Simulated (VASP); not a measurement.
# C (Fd-3m) in VASP: notebook

The runs below take C through single point, with HSE06.

Program: VASP 6.6.1. These are calculated values, not measurements. Logs are shortened: lines on timing, memory, paths and dates and some standing lists are left out, and cuts for length are marked.

### Step 1. The cell of the first run

The structure is cubic, space group Fd-3m (No. 227). The conventional cell has a = 3.581 Å, b = 3.581 Å, c = 3.581 Å, α = 90.00°, β = 90.00°, γ = 90.00°. C (site symmetry -43m) has 4 C at 1.55 Å within 2.1 Å.

### Step 2. Single point, HSE06 (5.74 Å³/atom)

Contents of POSCAR:

```
C
1.0
    0.0000000000      1.7902995173      1.7902995173
    1.7902995173      0.0000000000      1.7902995173
    1.7902995173      1.7902995173      0.0000000000
C
2
Direct
    0.0000000000      0.0000000000      0.0000000000
    0.2500000000      0.2500000000      0.2500000000
```

Contents of INCAR.step1:

```
PREC = Accurate
ENCUT = 520
EDIFF = 1E-5
ISMEAR = 0
SIGMA = 0.02
LREAL = False
LASPH = True
NELM = 60
ALGO = Normal
ISIF = 2
LWAVE = True
GGA = PE
NBANDS = 11
```

Contents of INCAR.step2:

```
PREC = Accurate
ENCUT = 520
EDIFF = 1E-6
ISMEAR = 0
SIGMA = 0.02
LREAL = False
LASPH = True
NELM = 60
ALGO = Normal
ISIF = 2
LWAVE = False
LCHARG = True
GGA = PE
LHFCALC = True
HFSCREEN = 0.2079
PRECFOCK = Normal
LELF = True
LVHAR = True
ISTART = 1
NBANDS = 11
```

Contents of KPOINTS:

```
regular mesh
0
Gamma
  8 8 8
```

Potentials or basis: VASP PAW PBE potentials, release 64 (C).

On the command line:

```bash
$ cat potpaw_PBE.64/C/POTCAR > POTCAR
$ cp INCAR.step1 INCAR
$ mpirun -np 1 vasp_std > vasp.out
$ cp INCAR.step2 INCAR
$ mpirun -np 1 vasp_std > vasp.out
```

OUTCAR:

```text
PREC = Accurate
   ENCUT = 520
   EDIFF = 1E-6
   ISMEAR = 0
   LREAL = False
   LASPH = True
   NELM = 60
   ISIF = 2
   GGA = PE
   LHFCALC = True
   HFSCREEN = 0.2079
   PRECFOCK = Normal
   ISTART = 1

 ion  position               nearest neighbor table
   1  0.000  0.000  0.000-   2 1.55   2 1.55   2 1.55   2 1.55
   2  0.250  0.250  0.250-   1 1.55   1 1.55   1 1.55   1 1.55

  LATTYP: Found a face centered cubic cell.
 ALAT       =     3.5805990346

  Lattice vectors:

 A1 = (   0.0000000000,   1.7902995173,   1.7902995173)
 A2 = (   1.7902995173,   0.0000000000,   1.7902995173)
 A3 = (   1.7902995173,   1.7902995173,   0.0000000000)

Analysis of symmetry for initial positions (statically):
=====================================================================
 Subroutine PRICEL returns:
 Original cell was already a primitive cell.

 Routine SETGRP: Setting up the symmetry group for a
 face centered cubic supercell.

 Subroutine GETGRP returns: Found 48 space group operations
 (whereof 24 operations were pure point group operations)
 out of a pool of 48 trial point group operations.

The static configuration has the point symmetry T_d .
 The point group associated with its full space group is O_h .

Analysis of symmetry for dynamics (positions and initial velocities):
=====================================================================
 Subroutine PRICEL returns:
 Original cell was already a primitive cell.

 Routine SETGRP: Setting up the symmetry group for a
 face centered cubic supercell.

 Subroutine GETGRP returns: Found 48 space group operations
 (whereof 24 operations were pure point group operations)
 out of a pool of 48 trial point group operations.

The dynamic configuration has the point symmetry T_d .
 The point group associated with its full space group is O_h .

 Subroutine INISYM returns: Found 48 space group operations
 (whereof 24 operations are pure point group operations),
 and found     1 'primitive' translations

----------------------------------------------------------------------------------------

                                     Primitive cell

  volume of cell :      11.4764

  direct lattice vectors                    reciprocal lattice vectors
     0.000000000  1.790299517  1.790299517    -0.279282877  0.279282877  0.279282877
     1.790299517  0.000000000  1.790299517     0.279282877 -0.279282877  0.279282877
     1.790299517  1.790299517  0.000000000     0.279282877  0.279282877 -0.279282877

  length of vectors
[... 99 lines left out ...]
   IALGO  =     38    algorithm
   IMIX   =      1    mixing-type and parameters
     AMIX     =   0.40;   BMIX     =  1.00
     AMIX_MAG =   1.60;   BMIX_MAG =  1.00
  volume/ion in A,a.u.               =       5.74        38.72
  Fermi-wavevector in a.u.,A,eV,Ry     =   1.451563  2.743056 28.667942  2.107034
  Thomas-Fermi vector in A             =   2.569045
   LORBIT       =      0    0 simple, 1 ext, 2 COOP (PROOUT), +10 PAW based schemes
   GGA     = PE    functional components
   LHFCALC =     T    Hartree Fock is set to
   PRECFOCK=normal    Normal, Fast or Accurate (Low or Medium for compatibility)
   ENCUT4O =  -1.0   cutoff for four orbital integrals eV
   NKREDX  =     1    reduce k-point grid by
   NKREDY  =     1    reduce k-point grid by
   NKREDZ  =     1    reduce k-point grid by
   AEXX    =    0.2500 exact exchange contribution
   HFSCREEN=    0.2079 screening length (either q_TF or 0.3 A-1)
   HFSCREENC=   0.2079 screening length for correlation (either q_TF or 0.3 A-1)
   ENCUTFOCK=  -1.0 apply spherical cutoff to Coloumb kernel
   IVDW    =     0    specifies the selected vdW correction
   LEPSILON=     F    determine dielectric tensor
   LRPA    =     F    only Hartree local field effects (RPA)
 non-spin polarized calculation
 Gauss-broadening in eV      SIGMA  =   0.02
  energy-cutoff  :      520.00
  volume of cell :       11.48
 maximum number of plane-waves:       331
  NGX = 16; NGY = 16; NGZ = 16

 number of electron       8.0000000 magnetization

 Free energy of the ion-electron system (eV)
  ---------------------------------------------------
  ext. energy  EPLUGINS =         0.00000000
  ---------------------------------------------------
  free energy    TOTEN  =       -21.04062831 eV

  energy without entropy =      -21.04062831  energy(sigma->0) =      -21.04062831

 E-fermi :   9.1870     XC(G=0): -10.7788

 val. band max:        8.9471509490   @ k =   0.0000   0.0000   0.0000
 cond. band min:      14.1966850258   @ k =   0.3750   0.3750   0.0000
 fundamental gap:      5.2495340768
 Fermi energy:         9.1870146727

 k-point     1 :       0.0000    0.0000    0.0000
  band No.  band energies     occupation
      1     -14.4251      2.00000
      2       8.9471      2.00000
      3       8.9472      2.00000
      4       8.9472      2.00000
      5      15.8821      0.00000
      6      15.8821      0.00000
      7      15.8821      0.00000
      8      23.9288      0.00000
      9      29.6338      0.00000
     10      37.1094      0.00000
     11      37.1094      0.00000
[... 309 lines left out ...]
 k-point    24 :      -0.3750    0.2500    0.1250
  band No.  band energies     occupation
      1      -7.1786      2.00000
      2      -4.4643      2.00000
      3       2.0870      2.00000
      4       3.9053      2.00000
      5      18.6329      0.00000
      6      19.8869      0.00000
      7      23.8481      0.00000
      8      25.7586      0.00000
      9      28.8419      0.00000
     10      34.9872      0.00000
     11      37.0999      0.00000

 [... further k-points ...]

------------------------ aborting loop because EDIFF is reached ----------------------------------------

  FORCE on cell =-STRESS in cart. coord.  units (eV):
  Direction    XX          YY          ZZ          XY          YZ          ZX
  --------------------------------------------------------------------------------------
  -------------------------------------------------------------------------------------
  Total       -0.8863440     -0.8863440     -0.8863440      0.0000000      0.0000000      0.0000000
  in kB     -123.7387729   -123.7387729   -123.7387729      0.0000000      0.0000000      0.0000000
  external PRESSURE =    -123.7387729 kB  Pullay stress =       0.0000000 kB

 VOLUME and BASIS-vectors are now :
 -----------------------------------------------------------------------------
  energy-cutoff  :      520.00
  volume of cell :       11.48
      direct lattice vectors                 reciprocal lattice vectors
     0.000000000  1.790299517  1.790299517    -0.279282877  0.279282877  0.279282877
     1.790299517  0.000000000  1.790299517     0.279282877 -0.279282877  0.279282877
     1.790299517  1.790299517  0.000000000     0.279282877  0.279282877 -0.279282877

 POSITION                                       TOTAL-FORCE (eV/Angst)
 -----------------------------------------------------------------------------------
      0.00000      0.00000      0.00000        -0.000000     -0.000000     -0.000000
      0.89515      0.89515      0.89515         0.000000      0.000000      0.000000
 -----------------------------------------------------------------------------------
    total drift:                                0.000000     -0.000000      0.000000

  FREE ENERGIE OF THE ION-ELECTRON SYSTEM (eV)
  ---------------------------------------------------
  free  energy   TOTEN  =       -21.0406283140 eV

  energy  without entropy=      -21.0406283140  energy(sigma->0) =      -21.04062831
```

OUTCAR.step1:

```text
PREC = Accurate
   ENCUT = 520
   EDIFF = 1E-5
   ISMEAR = 0
   LREAL = False
[... 560 lines left out ...]
      0.00000      0.00000      0.00000         0.000000      0.000000      0.000000
      0.89515      0.89515      0.89515        -0.000000     -0.000000     -0.000000
 -----------------------------------------------------------------------------------
    total drift:                                0.000000      0.000000      0.000000

  FREE ENERGIE OF THE ION-ELECTRON SYSTEM (eV)
  ---------------------------------------------------
  free  energy   TOTEN  =       -18.1845682303 eV

  energy  without entropy=      -18.1845682303  energy(sigma->0) =      -18.18456823
```

Run time: 13 min. Hardware: 1 thread of Intel Xeon 8481C, shared host; peak memory 0.22 GiB.

What came out:

* Free energy: -21.0406 eV
* Pressure: -12.4 GPa
* Band gap on the k mesh: 5.25 eV (least direct gap 6.93 eV)

Levels at points of the mesh, in eV from the valence-band top:
```csv
k point,band 1,band 2,band 3,band 4,band 5,band 6,band 7,band 8,band 9
"(0.00, 0.00, 0.00)",-23.37,0.00,0.00,0.00,6.93,6.93,6.93,14.98,20.69
"(0.50, 0.00, 0.00)",-17.23,-14.48,-3.03,-3.03,9.97,9.97,10.17,17.50,23.73
"(0.50, 0.50, 0.00)",-13.99,-13.99,-6.80,-6.80,5.88,5.88,19.03,19.03,25.31
```

Caveat: the cell stands under tension; the PAW data sets were made with another functional, which shifts forces and pressure a little.

### Step 3. Single point, HSE06 (5.91 Å³/atom)

This run uses another cell than the first one, of 5.91 Å³/atom.

Contents of POSCAR:

```
C
1.0
    0.0000000000      1.8075149919      1.8075149919
    1.8075149919      0.0000000000      1.8075149919
    1.8075149919      1.8075149919      0.0000000000
C
2
Direct
    0.0000000000      0.0000000000      0.0000000000
    0.2500000000      0.2500000000      0.2500000000
```

Contents of INCAR.step1:

```
SYSTEM = C
PREC     = Accurate       ! precision mode
ENCUT    = 520            ! plane-wave cutoff, eV
EDIFF    = 1E-5           ! SCF threshold, eV
ISMEAR   = 0              ! smearing method
SIGMA    = 0.02           ! smearing width, eV
LREAL    = .False.        ! projectors in reciprocal space
LASPH    = .True.         ! aspherical terms in the spheres
NELM     = 100            ! most SCF steps
ALGO     = Normal         ! electronic algorithm
ISIF     = 2              ! what is computed and relaxed
LWAVE    = .True.         ! write WAVECAR
LCHARG   = .False.        ! write CHGCAR
NBANDS   = 11             ! bands
GGA      = PE             ! functional
```

Contents of INCAR.step2:

```
SYSTEM = C
PREC     = Accurate       ! precision mode
ENCUT    = 520            ! plane-wave cutoff, eV
EDIFF    = 1E-6           ! SCF threshold, eV
ISMEAR   = 0              ! smearing method
SIGMA    = 0.02           ! smearing width, eV
LREAL    = .False.        ! projectors in reciprocal space
LASPH    = .True.         ! aspherical terms in the spheres
NELM     = 100            ! most SCF steps
ALGO     = Normal         ! electronic algorithm
ISIF     = 2              ! what is computed and relaxed
LWAVE    = .False.        ! write WAVECAR
LCHARG   = .False.        ! write CHGCAR
GGA      = PE             ! functional
LHFCALC  = .True.         ! exact exchange
HFSCREEN = 0.2079         ! screening, 1/A
PRECFOCK = Normal       
NBANDS   = 11             ! bands
ISTART   = 1
```

Contents of KPOINTS:

```
Automatic mesh
0
Gamma
  8 8 8
  0 0 0
```

Potentials or basis: VASP PAW PBE potentials, release 64 (C).

On the command line:

```bash
$ cat potpaw_PBE.64/C/POTCAR > POTCAR
$ cp INCAR.step1 INCAR
$ mpirun -np 1 vasp_std > vasp.out
$ cp INCAR.step2 INCAR
$ mpirun -np 1 vasp_std > vasp.out
```

It took 13 min on 1 thread of Intel Xeon 8481C, shared host; peak memory 0.22 GiB.

Results (log left out):

| Property | Result |
| --- | --- |
| Free energy | -21.0030 eV |
| Pressure | -24.0 GPa |
| Band gap on the k mesh | 5.18 eV (least direct gap 6.85 eV) |

Levels at points of the mesh, in eV from the valence-band top:
| k point | band 1 | band 2 | band 3 | band 4 | band 5 | band 6 | band 7 | band 8 |
| --- | --- | --- | --- | --- | --- | --- | --- | --- |
| (0.00, 0.00, 0.00) | -22.97 | 0.00 | 0.00 | 0.00 | 6.85 | 6.85 | 6.85 | 14.30 |
| (0.50, 0.00, 0.00) | -17.00 | -14.16 | -2.95 | -2.95 | 9.77 | 9.84 | 9.84 | 17.24 |
| (0.50, 0.50, 0.00) | -13.78 | -13.78 | -6.62 | -6.62 | 5.81 | 5.81 | 18.58 | 18.58 |

Caveat: the cell stands under tension; the PAW data sets were made with another functional, which shifts forces and pressure a little. A k mesh can miss the band edges.

### Step 4. Single point, HSE06 (5.40 Å³/atom)

This run uses another cell than the first one, of 5.40 Å³/atom.

Contents of POSCAR:

```
C
1.0
    0.0000000000      1.7548386770      1.7548386770
    1.7548386770      0.0000000000      1.7548386770
    1.7548386770      1.7548386770      0.0000000000
C
2
Direct
    0.0000000000      0.0000000000      0.0000000000
    0.2500000000      0.2500000000      0.2500000000
```

Contents of INCAR.step1:

```
PREC = Accurate
ENCUT = 1000
EDIFF = 1E-5
ISMEAR = 0
SIGMA = 0.02
LREAL = False
LASPH = True
NELM = 120
ALGO = Normal
ISIF = 2
LWAVE = True
LCHARG = False
GGA = PE
NBANDS = 11
GGA_COMPAT = False
```

Contents of INCAR.step2:

```
PREC = Accurate
ENCUT = 1000
EDIFF = 1E-6
ISMEAR = 0
SIGMA = 0.02
LREAL = False
LASPH = True
NELM = 120
ALGO = Normal
ISIF = 2
LWAVE = False
LCHARG = False
GGA = PE
LHFCALC = True
HFSCREEN = 0.2079
PRECFOCK = Normal
ISTART = 1
NBANDS = 11
GGA_COMPAT = False
```

Contents of KPOINTS:

```
Automatic mesh
0
Gamma
  8 8 8
```

Potentials or basis: VASP PAW PBE potentials, release 64 (C_h).

On the command line:

```bash
$ cat potpaw_PBE.64/C_h/POTCAR > POTCAR
$ cp INCAR.step1 INCAR
$ mpirun -np 1 vasp_std > vasp.out
$ cp INCAR.step2 INCAR
$ mpirun -np 1 vasp_std > vasp.out
```

Wall time 13 min (1 thread of Intel Xeon Platinum 8488C (Sapphire Rapids), shared host); peak memory 0.27 GiB.

The run converged. Its results:

- Free energy: -21.0573 eV
- Pressure: 15.2 GPa
- Band gap on the k mesh: 5.40 eV (least direct gap 7.13 eV)

Levels at points of the mesh, in eV from the valence-band top:
| k point | band 1 | band 2 | band 3 | band 4 | band 5 | band 6 | band 7 | band 8 |
| --- | --- | --- | --- | --- | --- | --- | --- | --- |
| (0.00, 0.00, 0.00) | -24.22 | 0.00 | 0.00 | 0.00 | 7.13 | 7.13 | 7.13 | 16.44 |
| (0.50, 0.00, 0.00) | -17.71 | -15.19 | -3.19 | -3.19 | 10.24 | 10.24 | 11.04 | 18.05 |
| (0.50, 0.50, 0.00) | -14.43 | -14.43 | -7.18 | -7.18 | 6.02 | 6.02 | 20.00 | 20.00 |

Caveat: the cell stands under pressure; the PAW data sets were made with another functional, which shifts forces and pressure a little. A k mesh can miss the band edges.

### Step 5. The runs side by side

| potentials or basis | cell | cutoff (eV) | gap on the mesh (eV) | pressure (GPa) |
| --- | --- | --- | --- | --- |
| VASP PAW PBE potentials, release 64 (C) | a = 2.532 Å, angles 60.0°, 2 atoms | 520 | 5.25 | -12.4 |
| VASP PAW PBE potentials, release 64 (C) | a = 2.556 Å, angles 60.0°, 2 atoms | 520 | 5.18 | -24.0 |
| VASP PAW PBE potentials, release 64 (C_h) | a = 2.482 Å, angles 60.0°, 2 atoms | 1000 | 5.40 | 15.2 |

Alike in all rows: task single point; level HSE06; no spin polarisation; k mesh 8 × 8 × 8; smearing gaussian 0.02 eV.

Caveats: the PAW data sets were made with another functional, which shifts forces and pressure a little; the cell stands under tension (at least some runs); the cell stands under pressure (at least some runs).

Absolute energies hang on the potentials; compare differences alone.
